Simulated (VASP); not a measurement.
Input of a VASP 6.6.1 run:

Contents of INCAR:

```
SYSTEM = AlNi
PREC     = Accurate       ! precision mode
ENCUT    = 520            ! plane-wave cutoff, eV
EDIFF    = 1E-6           ! SCF threshold, eV
ISMEAR   = 0              ! smearing method
SIGMA    = 0.01           ! smearing width, eV
LREAL    = .False.        ! projectors in reciprocal space
LASPH    = .True.         ! aspherical terms in the spheres
NELM     = 60             ! most SCF steps
ALGO     = Normal         ! electronic algorithm
ISIF     = 2              ! what is computed and relaxed
LWAVE    = .False.        ! write WAVECAR
LCHARG   = .False.        ! write CHGCAR
LDIPOL   = .True.       
IDIPOL   = 3            
DIPOL    = 0.5 0.5 0.500
GGA      = PS             ! functional
NBANDS   = 36             ! bands
```

The input KPOINTS:

```
regular mesh
0
Gamma
  12 12 1
  0 0 0
```

File POSCAR:

```
AlNi
1.0
    2.8621655562      0.0000000000      0.0000000000
    0.0000000000      2.8621655562      0.0000000000
    0.0000000000      0.0000000000     25.0175794467
Ni Al
4 4
Direct
    0.5000000000      0.5000000000      0.2997891949
    0.5000000000      0.5000000000      0.4141953692
    0.5000000000      0.5000000000      0.5286015436
    0.5000000000      0.5000000000      0.6430077179
    0.0000000000      0.0000000000      0.3569922821
    0.0000000000      0.0000000000      0.4713984564
    0.0000000000      0.0000000000      0.5858046308
    0.0000000000      0.0000000000      0.7002108051
```

Potentials or basis: VASP PAW PBE potentials, release 64 (Ni, Al).

Launch:

```sh
$ cat potpaw_PBE.64/Ni/POTCAR potpaw_PBE.64/Al/POTCAR > POTCAR
$ mpirun -np 1 vasp_std > vasp.out
```

Task: Estimate the largest force.

Result: 1.007 eV/Å.

Task: What does it give for the band gap on the k mesh?

Result: Zero (bands 26 and 27 overlap by 1.29 eV).

Forces on the atoms (eV/Å):
```
Ni   0.000  0.000  0.709
Ni   0.000  0.000  0.407
Ni   0.000  0.000 -0.154
Ni   0.000  0.000  0.310
Al   0.000  0.000 -1.007
Al   0.000  0.000 -0.073
Al   0.000  0.000  0.041
Al   0.000  0.000 -0.234
```

Caveat: the PAW data sets were made with another functional, which shifts forces and pressure a little. Spin polarisation is off, so any magnetic state and its effect on volume and gap are missing.

The PBEsol single point behind this (8 atoms in its input) took 23 min (wall time) on one MPI rank of Intel Xeon 8259CL. The host was shared with other jobs.
